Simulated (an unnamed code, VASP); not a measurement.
**GaN in VASP and in the unnamed code**

```
CELL_PARAMETERS angstrom
3.20093 0.00000 0.00000
-1.60047 2.77209 0.00000
0.00000 0.00000 23.80000
ATOMIC_POSITIONS crystal
Ga 0.33333 0.66667 0.29412
N 0.66667 0.33333 0.29412
```

Alike in both runs: functional PBE; dispersion D4; k mesh 12 × 12 × 1; occupations gaussian, width 0.03 eV; no spin polarisation.

The unnamed code relaxed the structure, and its values are those at the end. VASP's run is a single point on that final structure, the one shown.

|  | VASP | unnamed code |
| --- | --- | --- |
| version | VASP 6.6.1 | unnamed code |
| potentials or method | VASP PAW PBE potentials, release 64 (Ga_d, N) | scalar-relativistic, plane waves, PAW |
| plane-wave cutoff (eV) | 520 | 420 |
| valence electrons in the cell | 18 | 18 |

The unnamed code gave:

| Property | Result |
| --- | --- |
| gap on the k mesh at the Fermi level (eV) | 2.22 |
| least direct gap on the mesh (eV) | 2.49 |

Question: Estimate VASP's values.

Answer: gap on the k mesh at the Fermi level (eV): 2.22; least direct gap on the mesh (eV): 2.50.

The unnamed code's warnings: slab cell height set, structure snapped to symmetry, xc potential rough in thin density.

Cost of the runs:

|  | VASP | unnamed code |
| --- | --- | --- |
| wall time | not given | 10 s |
| run on | 1 core | 2 threads |
| processor | Intel Xeon 8259CL | AMD EPYC 7R13 (Zen 3) |
| launch command | `mpirun -np 1 vasp_std > vasp.out` | `dft run input.yaml --threads 2 --pin off --max-ram 22528MiB --backend cpu --events-out ev --progress --plain --runs-dir out` |

Each run was timed once on a shared host, so it is rough. The unnamed code's time covers its whole relaxation, of 4 steps. The unnamed code was a development build. These times show the scale of the cost.
